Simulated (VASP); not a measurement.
# Ga3As4Se (R3m) in VASP: single point with PBE

Aim: the single point of Ga3As4Se with PBE.

Everything below comes from runs of VASP 6.6.1. Logs are shortened: lines on timing, memory, paths and dates and some standing lists are left out, and cuts for length are marked.

## 1. The cell of the first run

The structure is trigonal, space group R3m (No. 160). Conventional cell: a = 8.027 Å, b = 8.027 Å, c = 11.170 Å, α = 90.00°, β = 90.00°, γ = 120.00°. Within 3.3 Å of Ga (site symmetry m) lie 1 Se at 2.48 Å and 3 As at 2.55 to 2.56 Å. Within 3.3 Å of As (site symmetry m) lie 1 As at 2.51 Å and 3 Ga at 2.55 to 2.56 Å. As (site symmetry 3m) has 3 As at 2.51 Å and 1 Se at 3.28 Å within 3.3 Å. Se (site symmetry 3m) has 3 Ga at 2.48 Å and 1 As at 3.28 Å within 3.3 Å.

## 2. Single point, PBE

File INCAR:

```
PREC = Accurate
ENCUT = 500
EDIFF = 1E-6
ISMEAR = 0
SIGMA = 0.2
LREAL = F
LASPH = T
NELM = 120
ALGO = Normal
ISIF = 2
LWAVE = F
LCHARG = T
GGA = PE
LELF = T
LVHAR = T
NBANDS = 42
GGA_COMPAT = F
```

File KPOINTS:

```
regular mesh
0
Gamma
  3 3 3
```

File POSCAR:

```
Ga3As4Se
1.0
    4.0134119401      2.3171444659      3.7234400707
   -4.0134119401      2.3171444659      3.7234400707
    0.0000000000     -4.6342889260      3.7234400743
Ga As Se
3 4 1
Direct
    0.9952393485      0.5130139649      0.5130139649
    0.5130139649      0.5130139649      0.9952393485
    0.5130139649      0.9952393485      0.5130139649
    0.2344954008      0.7360229390      0.7360229390
    0.7360229390      0.7360229390      0.2344954008
   -0.0105080899     -0.0105080899     -0.0105080899
    0.7360229390      0.2344954008      0.7360229390
    0.2826975329      0.2826975329      0.2826975329
```

Potentials or basis: VASP PAW PBE potentials, release 64 (Ga_d, As, Se).

Run with:

```console
cat potpaw_PBE.64/Ga_d/POTCAR potpaw_PBE.64/As/POTCAR potpaw_PBE.64/Se/POTCAR > POTCAR
mpirun -np 1 vasp_std > vasp.out
```

OUTCAR:

```text
PREC = Accurate
   ENCUT = 500
   EDIFF = 1E-6
   ISMEAR = 0
   LREAL = F
   LASPH = T
   NELM = 120
   ISIF = 2
   GGA = PE

 ion  position               nearest neighbor table
   1  0.995  0.513  0.513-   8 2.48   4 2.55   7 2.56   5 2.56
   2  0.513  0.513  0.995-   8 2.48   5 2.55   7 2.56   4 2.56
   3  0.513  0.995  0.513-   8 2.48   7 2.55   4 2.56   5 2.56
   4  0.234  0.736  0.736-   6 2.51   1 2.55   3 2.56   2 2.56
   5  0.736  0.736  0.234-   6 2.51   2 2.55   3 2.56   1 2.56
   6  0.989  0.989  0.989-   5 2.51   4 2.51   7 2.51
   7  0.736  0.234  0.736-   6 2.51   3 2.55   1 2.56   2 2.56
   8  0.283  0.283  0.283-   2 2.48   1 2.48   3 2.48

  LATTYP: Found a trigonal (rhomboedric) cell.
 ALAT       =     5.9447993942
 COS(alpha) =     0.0884446079

  Lattice vectors:

 A1 = (   4.0134119401,   2.3171444659,   3.7234400707)
 A2 = (  -4.0134119401,   2.3171444659,   3.7234400707)
 A3 = (   0.0000000000,  -4.6342889260,   3.7234400743)

Analysis of symmetry for initial positions (statically):
=====================================================================
 Subroutine PRICEL returns:
 Original cell was already a primitive cell.

 Routine SETGRP: Setting up the symmetry group for a
 trigonal (rhombohedral) supercell.

 Subroutine GETGRP returns: Found  6 space group operations
 (whereof  6 operations were pure point group operations)
 out of a pool of 12 trial point group operations.

The static configuration has the point symmetry C_3v.

Analysis of symmetry for dynamics (positions and initial velocities):
=====================================================================
 Subroutine PRICEL returns:
 Original cell was already a primitive cell.

 Routine SETGRP: Setting up the symmetry group for a
 trigonal (rhombohedral) supercell.

 Subroutine GETGRP returns: Found  6 space group operations
 (whereof  6 operations were pure point group operations)
 out of a pool of 12 trial point group operations.

The dynamic configuration has the point symmetry C_3v.

 Subroutine INISYM returns: Found  6 space group operations
 (whereof  6 operations are pure point group operations),
 and found     1 'primitive' translations

----------------------------------------------------------------------------------------

                                     Primitive cell

  volume of cell :     207.7603

  direct lattice vectors                    reciprocal lattice vectors
     4.013411940  2.317144466  3.723440071     0.124582277  0.071927611  0.089522948
    -4.013411940  2.317144466  3.723440071    -0.124582277  0.071927611  0.089522948
     0.000000000 -4.634288926  3.723440074     0.000000000 -0.143855223  0.089522948

  length of vectors
     5.944799394  5.944799394  5.944799394     0.169436370  0.169436370  0.169436370

  position of ions in fractional coordinates (direct lattice)
     0.995239349  0.513013965  0.513013965
     0.513013965  0.513013965  0.995239349
     0.513013965  0.995239349  0.513013965
     0.234495401  0.736022939  0.736022939
     0.736022939  0.736022939  0.234495401
     0.989491910  0.989491910  0.989491910
     0.736022939  0.234495401  0.736022939
     0.282697533  0.282697533  0.282697533

  ion indices of the primitive-cell ions
   primitive index   ion index
                 1           1
                 2           2
                 3           3
                 4           4
                 5           5
                 6           6
                 7           7
                 8           8

----------------------------------------------------------------------------------------

 KPOINTS: regular mesh

Automatic generation of k-mesh.
 Grid dimensions read from file:
 generate k-points for:    3    3    3

 Generating k-lattice:

  Cartesian coordinates                     Fractional coordinates (reciprocal lattice)
     0.041527426  0.023975870  0.029840983     0.333333333 -0.000000000  0.000000000
    -0.041527426  0.023975870  0.029840983    -0.000000000  0.333333333  0.000000000
     0.000000000 -0.047951741  0.029840983     0.000000000  0.000000000  0.333333333

  Length of vectors
     0.056478790  0.056478790  0.056478790

  Shift w.r.t. Gamma in fractional coordinates (k-lattice)
     0.000000000  0.000000000  0.000000000

 Subroutine IBZKPT returns following result:
 ===========================================

 Found      6 irreducible k-points:

 Following reciprocal coordinates:
            Coordinates               Weight
  0.000000  0.000000  0.000000      1.000000
  0.333333 -0.000000 -0.000000      6.000000
  0.333333  0.333333 -0.000000      6.000000
 -0.333333  0.333333  0.000000      6.000000
  0.333333  0.333333  0.333333      2.000000
 -0.333333  0.333333  0.333333      6.000000
   k-points           NKPTS =      6   k-points in BZ     NKDIM =      6   number of bands    NBANDS=     42
   number of dos      NEDOS =    301   number of ions     NIONS =      8
   total plane-waves  NPLWV = 110592
   dimension x,y,z NGX =    48 NGY =   48 NGZ =   48
   dimension x,y,z NGXF=    96 NGYF=   96 NGZF=   96
   ions per type =               3   4   1
   NGX,Y,Z   is equivalent  to a cutoff of  13.42, 13.42, 13.42 a.u.
   NGXF,Y,Z  is equivalent  to a cutoff of  26.85, 26.85, 26.85 a.u.
 SYSTEM =  unknown system
   PREC   = accura    normal or accurate (medium, high low for compatibility)
   ISTART =      0    job   : 0-new  1-cont  2-samecut
   ICHARG =      2    charge: 1-file 2-atom 10-const
   ISPIN  =      1    spin polarized calculation?
   LNONCOLLINEAR =      F non collinear calculations
   LSORBIT =      F    spin-orbit coupling
   LASPH  =      T    aspherical Exc in radial PAW
   ENCUT  =  500.0 eV  36.75 Ry    6.06 a.u.  10.84 10.84 10.84*2*pi/ulx,y,z
   NELM   =    120;   NELMIN=  2; NELMDL= -5     # of ELM steps
   EDIFF  = 0.1E-05   stopping-criterion for ELM
   LREAL  =      F    real-space projection
   EDIFFG = 0.1E-04   stopping-criterion for IOM
   NSW    =      0    number of steps for IOM
   IBRION =     -1    ionic relax: 0-MD 1-quasi-New 2-CG
   NFREE  =      0    steps in history (QN), initial steepest desc. (CG)
   ISIF   =      2    stress and relaxation
   ISYM   =      2    0-nonsym 1-usesym 2-fastsym
   POTIM  = 0.5000    time-step for ionic-motion
   TEBEG  =    0.0;   TEEND  =   0.0 temperature during run
   PSTRESS=    0.0 pullay stress
   NELECT =      65.0000    total number of electrons
   NUPDOWN=      -1.0000    fix difference up-down
   EMIN   =  10.00;   EMAX   =-10.00  energy-range for DOS
   EFERMI =   0.00;   METHOD = LEGACY
   ISMEAR =     0;   SIGMA  =   0.20  broadening in eV -4-tet -1-fermi 0-gaus
   EFERMI_NEDOS =   21; number of points for ismear=-14 and -15
   IALGO  =     38    algorithm
   IMIX   =      4    mixing-type and parameters
     AMIX     =   0.40;   BMIX     =  1.00
     AMIX_MAG =   1.60;   BMIX_MAG =  1.00
  volume/ion in A,a.u.               =      25.97       175.25
  Fermi-wavevector in a.u.,A,eV,Ry     =   1.111369  2.100184 16.805128  1.235142
  Thomas-Fermi vector in A             =   2.247932
   LORBIT       =      0    0 simple, 1 ext, 2 COOP (PROOUT), +10 PAW based schemes
   GGA     = PE    functional components
   LHFCALC =     F    Hartree Fock is set to
   AEXX    =    0.0000 exact exchange contribution
   IVDW    =     0    specifies the selected vdW correction
   LEPSILON=     F    determine dielectric tensor
   LRPA    =     F    only Hartree local field effects (RPA)
 non-spin polarized calculation
 Gauss-broadening in eV      SIGMA  =   0.20
  energy-cutoff  :      500.00
  volume of cell :      207.76
 maximum number of plane-waves:      5291
 NGX is ok and might be reduce to    48

 number of electron      65.0000016 magnetization

 Free energy of the ion-electron system (eV)
  ---------------------------------------------------
  ext. energy  EPLUGINS =         0.00000000
  ---------------------------------------------------
  free energy    TOTEN  =       -32.25180380 eV

  energy without entropy =      -32.19170654  energy(sigma->0) =      -32.22175517

 E-fermi :   3.8962     XC(G=0):  -8.9639

 val. band max:        3.7610916088   @ k =   0.0000   0.0000   0.0000
 cond. band min:       3.9601670161   @ k =   0.3333  -0.0000  -0.0000
 fundamental gap:      0.1990754073
 Fermi energy:         3.8961934138

 k-point     1 :       0.0000    0.0000    0.0000
  band No.  band energies     occupation
      1     -11.9946      2.00000
      2     -11.8622      2.00000
      3     -11.8622      2.00000
      4     -11.8256      2.00000
      5     -11.8256      2.00000
      6     -11.8102      2.00000
[... 34 lines left out ...]
     41       6.1527      0.00000
     42       9.1891      0.00000

 k-point     2 :       0.3333   -0.0000   -0.0000
  band No.  band energies     occupation
      1     -11.9862      2.00000
      2     -11.8648      2.00000
      3     -11.8571      2.00000
      4     -11.8342      2.00000
      5     -11.8255      2.00000
      6     -11.8109      2.00000
[... 34 lines left out ...]
     41       7.1856      0.00000
     42       8.2175      0.00000

 k-point     3 :       0.3333    0.3333   -0.0000
  band No.  band energies     occupation
      1     -11.9846      2.00000
      2     -11.8586      2.00000
      3     -11.8552      2.00000
      4     -11.8435      2.00000
      5     -11.8215      2.00000
      6     -11.8189      2.00000
[... 34 lines left out ...]
     41       7.4764      0.00000
     42       7.6942      0.00000

 k-point     4 :      -0.3333    0.3333    0.0000
  band No.  band energies     occupation
      1     -11.9804      2.00000
      2     -11.8654      2.00000
      3     -11.8539      2.00000
      4     -11.8460      2.00000
      5     -11.8224      2.00000
      6     -11.8098      2.00000
[... 34 lines left out ...]
     41       7.6330      0.00000
     42       7.9920      0.00000

 k-point     5 :       0.3333    0.3333    0.3333
  band No.  band energies     occupation
      1     -11.9900      2.00000
      2     -11.8528      2.00000
      3     -11.8528      2.00000
      4     -11.8420      2.00000
      5     -11.8261      2.00000
      6     -11.8261      2.00000
[... 34 lines left out ...]
     41       7.6010      0.00000
     42       7.6917      0.00000

 k-point     6 :      -0.3333    0.3333    0.3333
  band No.  band energies     occupation
      1     -11.9822      2.00000
      2     -11.8616      2.00000
      3     -11.8538      2.00000
      4     -11.8495      2.00000
      5     -11.8222      2.00000
      6     -11.8164      2.00000
[... 34 lines left out ...]
     41       7.6935      0.00000
     42       8.0565      0.00000

------------------------ aborting loop because EDIFF is reached ----------------------------------------

  FORCE on cell =-STRESS in cart. coord.  units (eV):
  Direction    XX          YY          ZZ          XY          YZ          ZX
  --------------------------------------------------------------------------------------
  -------------------------------------------------------------------------------------
  Total       -0.4781969     -0.4781969      0.7389363      0.0000000      0.0000000      0.0000000
  in kB       -3.6876940     -3.6876940      5.6984290      0.0000000      0.0000000      0.0000000
  external PRESSURE =      -0.5589863 kB  Pullay stress =       0.0000000 kB

 VOLUME and BASIS-vectors are now :
 -----------------------------------------------------------------------------
  energy-cutoff  :      500.00
  volume of cell :      207.76
      direct lattice vectors                 reciprocal lattice vectors
     4.013411940  2.317144466  3.723440071     0.124582277  0.071927611  0.089522948
    -4.013411940  2.317144466  3.723440071    -0.124582277  0.071927611  0.089522948
     0.000000000 -4.634288926  3.723440074     0.000000000 -0.143855223  0.089522948

 POSITION                                       TOTAL-FORCE (eV/Angst)
 -----------------------------------------------------------------------------------
      1.93537      1.11739      7.52607        -0.008461     -0.004885     -0.046577
      0.00000     -2.23477      7.52607         0.000000      0.009770     -0.046577
     -1.93537      1.11739      7.52607         0.008461     -0.004885     -0.046577
     -2.01284     -1.16211      6.35420        -0.020757     -0.011984      0.004684
      0.00000      2.32422      6.35420         0.000000      0.023968      0.004684
      0.00000      0.00000     11.05294         0.000000      0.000000      0.075734
      2.01284     -1.16211      6.35420         0.020757     -0.011984      0.004684
      0.00000      0.00000      3.15782         0.000000      0.000000      0.049946
 -----------------------------------------------------------------------------------
    total drift:                               -0.000000     -0.000000      0.001081

  FREE ENERGIE OF THE ION-ELECTRON SYSTEM (eV)
  ---------------------------------------------------
  free  energy   TOTEN  =       -32.2518037968 eV

  energy  without entropy=      -32.1917065400  energy(sigma->0) =      -32.22175517
```

Run time: 74 s. Hardware: 1 thread of Intel Xeon 8481C, shared host; peak memory 0.34 GiB.

What came out:

| Item | Value |
| --- | --- |
| Free energy | -32.2518 eV |
| Pressure | -0.1 GPa |
| Largest force | 0.076 eV/Å |
| Band gap on the k mesh | zero (an odd number of electrons rules out a gap without spin polarisation) |

Forces on the atoms (eV/Å):
```
Ga  -0.008 -0.005 -0.047
Ga   0.000  0.010 -0.047
Ga   0.008 -0.005 -0.047
As  -0.021 -0.012  0.005
As   0.000  0.024  0.005
As   0.000  0.000  0.076
As   0.021 -0.012  0.005
Se   0.000  0.000  0.050
```

Levels at points of the mesh, in eV from the Fermi level:
| k point | band 29 | band 30 | band 31 | band 32 | band 33 | band 34 | band 35 | band 36 |
| --- | --- | --- | --- | --- | --- | --- | --- | --- |
| (0.00, 0.00, 0.00) | -2.90 | -1.88 | -1.68 | -1.68 | -1.43 | -0.14 | 0.30 | 0.30 |

Caveat: an odd number of electrons without spin polarisation forces a metal; a magnetic or distorted state may lie lower.

The gap in the log of VASP goes by the Fermi energy; the results here count the filled bands.